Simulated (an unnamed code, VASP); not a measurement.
## One calculation of SiC, two programs

```
CELL_PARAMETERS angstrom
3.07569 0.00000 0.00000
-1.53785 2.66363 0.00000
0.00000 0.00000 10.07065
ATOMIC_POSITIONS crystal
Si 0.66667 0.33333 0.93784
Si 0.33333 0.66667 0.43784
Si 0.00000 0.00000 0.68789
Si 0.00000 0.00000 0.18789
C 0.66667 0.33333 0.74980
C 0.33333 0.66667 0.24980
C 0.00000 0.00000 0.50046
C 0.00000 0.00000 0.00046
```

Alike in both runs: task relaxation of cell and atoms; functional r2SCAN; k mesh 9 × 9 × 4; occupations gaussian, width 0.02 eV; no spin polarisation.

```csv
,VASP,unnamed code
version,VASP 6.6.1,unnamed code
potentials or method,"VASP PAW PBE potentials, release 64 (Si, C)","scalar-relativistic, plane waves, PAW"
plane-wave cutoff (eV),660,500
valence electrons in the cell,32,32
```

```tsv
	VASP	unnamed code	unnamed code less VASP
gap on the k mesh at the Fermi level, each at its own relaxed structure (eV)	2.73	2.72	-0.013
relaxed volume (Å³/atom)	10.31	10.33	+0.019
relaxed length of the cell vector where the two differ most in proportion (Å)	3.076	3.078	+0.0020
```

VASP's potentials were made for PBE, not for r2SCAN.

Noted on VASP's run: the relaxation stopped at its first step, so nothing moved.

How long it took:

|  | VASP | unnamed code |
| --- | --- | --- |
| wall time | not given | 9.3 s |
| run on | 1 core | 4 threads |
| processor | virtual AMD Turin | Intel Xeon 6975P-C (Granite Rapids) |
| launch command | `mpirun -np 1 vasp_std > vasp.out` | `dft run input.yaml --threads 4 --pin off --max-ram 10240MiB --backend cpu --events-out ev --progress --plain --runs-dir out` |

Each run was timed once on a host shared with other jobs, which can slow it. The unnamed code's time covers its whole relaxation, of 5 steps. The unnamed code was a development build. These times show the scale of the cost.
